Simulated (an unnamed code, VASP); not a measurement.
## Two plane-wave programs on NbSnSe4

```xyz
6
Lattice="-3.3655 3.2010 5.2776 3.3655 -3.2010 5.2776 3.3655 3.2010 -5.2776" Properties=species:S:1:pos:R:3 pbc="T T T"
Nb    3.3655    0.0000    0.0000
Sn    0.0000    0.0000    0.0000
Se   -1.5191    1.8306    6.6119
Se    4.8846    1.3704    1.3344
Se    1.5191    1.8306    3.9432
Se    1.8464    1.3704   -1.3344
```

Change from the starting cell: species swapped into the BPS4 type (I222, No. 23).

Alike in both runs: functional PBE; k mesh 3 × 3 × 3; occupations gaussian, width 0.15 eV; no spin polarisation.

The unnamed code relaxed the structure, and its values are those at the end. VASP's run is a single point on that final structure, the one shown.

|  | VASP | unnamed code |
| --- | --- | --- |
| version | VASP 6.6.1 | unnamed code |
| potentials or method | VASP PAW PBE potentials, release 64 (Nb_sv, Sn_d, Se), cutoff 500 eV | scalar-relativistic, plane waves, PAW |
| valence electrons in the cell | 51 | 91 |

```tsv
	VASP	unnamed code	unnamed code less VASP
gap on the k mesh at the Fermi level (eV)	none	none	-
pressure (GPa)	0.2	0.2	0.00
rms of the force components (eV/Å)	0.025	0.021	-0.0032
```

A gap of «none» marks a metal or a gap that the smearing closes. The functional is the same, so the differences come from potentials, cutoffs and numerics. VASP's potentials hold 51 valence electrons a cell and the unnamed code's 91, so a difference there can come from the potentials and not from the codes.

The k mesh is coarse, so the values compare programs but aren't converged.

Cost of the runs:

- unnamed code: 75 s of wall time on 1 thread of an Arm Neoverse V1, started by `dft run input.yaml --threads 1 --pin off --max-ram 2560MiB --backend cpu --events-out ev --progress --plain --runs-dir out`.

Each run was timed once on a host shared with other jobs, which can slow it. The unnamed code's time covers its whole relaxation, of 7 steps. The unnamed code was a development build. These times show the scale of the cost.
